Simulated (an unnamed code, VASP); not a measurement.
## KMgF3: VASP beside the unnamed code

INCAR

```
SYSTEM = KMgF3
PREC = Accurate ; ENCUT = 520
EDIFF = 1E-6 ; ISMEAR = -1
SIGMA = 0.02 ; LREAL = .FALSE.
LASPH = .TRUE. ; NELM = 80
ALGO = Normal ; ISIF = 2
LWAVE = .FALSE. ; LCHARG = .FALSE.
GGA = PE ; NBANDS = 24
```

KPOINTS

```
Automatic mesh
0
G
  6 6 6
  0 0 0
```

The input POSCAR:

```
KMgF3
1.0
    3.9802385496      0.0000000000      0.0000000000
    0.0000000000      3.9802385496      0.0000000000
    0.0000000000      0.0000000000      3.9802385496
K Mg F
1 1 3
Direct
    0.0000000000      0.0000000000      0.0000000000
    0.5000000000      0.5000000000      0.5000000000
    0.5000000000      0.5000000000      0.0000000000
    0.5000000000      0.0000000000      0.5000000000
    0.0000000000      0.5000000000      0.5000000000
```

Input for the unnamed code:

```yaml
crystal:
  lattice:
    - [3.9802385496, 0.0, 0.0]
    - [0.0, 3.9802385496, 0.0]
    - [0.0, 0.0, 3.9802385496]
  atoms:
    - { symbol: K, position: [0.0, 0.0, 0.0] }
    - { symbol: Mg, position: [0.5, 0.5, 0.5] }
    - { symbol: F, position: [0.5, 0.5, 0.0] }
    - { symbol: F, position: [0.5, 0.0, 0.5] }
    - { symbol: F, position: [0.0, 0.5, 0.5] }
kpoints:
  mp_grid: { grid: [6, 6, 6] }
  band_path:
    path:
      - [[0.0, 0.0, 0.0], [-1.182158909368e-50, 0.5, -6.4516399219e-35], [0.5, 0.5, -1.008068737797e-34], [0.0, 0.0, 0.0], [0.5, 0.5, 0.5], [-1.182158909368e-50, 0.5, -6.4516399219e-35]]
      - [[0.5, 0.5, 0.5], [0.5, 0.5, -1.008068737797e-34]]
    npoints: 10
hamiltonian:
  xc: pbe
scf:
  occupations: { method: fermi_dirac, width: 0.02 }
  n_extra_bands: 5
output:
  forces: true
  stress: true
  eigenvalues: true
  write_density: true
  write_potential: true
  elf: true
  volumetric_format: npy
```

Alike in both runs: task single point; functional PBE; k mesh 6 × 6 × 6; occupations fermi-dirac, width 0.02 eV; no spin polarisation.

|  | VASP | unnamed code |
| --- | --- | --- |
| version | VASP 6.6.1 | unnamed code |
| potentials or method | VASP PAW PBE potentials, release 64 (K_sv, Mg, F) | plane waves, PAW |
| plane-wave cutoff (eV) | 520 | 420 |
| valence electrons in the cell | 32 | 40 |

```tsv
	VASP	unnamed code	unnamed code less VASP
gap on the k mesh at the Fermi level (eV)	7.34	7.37	+0.030
pressure (GPa)	3.7	4.1	+0.43
```

With one functional, cell and mesh, what is left measures potentials, basis and numerics. VASP's potentials hold 32 valence electrons a cell and the unnamed code's 40, so a difference there can come from the potentials and not from the codes.

Cost of the runs:

- unnamed code: 1.1 s of wall time on 4 threads of an Arm Neoverse V2, started by `dft run input.yaml --threads 4 --pin off --max-ram 7372MiB --backend cpu --events-out ev --progress --plain --runs-dir out`.

Each time is that of a single run on a host shared with other jobs, which can slow it. A time includes anything else that the run computed. The unnamed code was a development build.
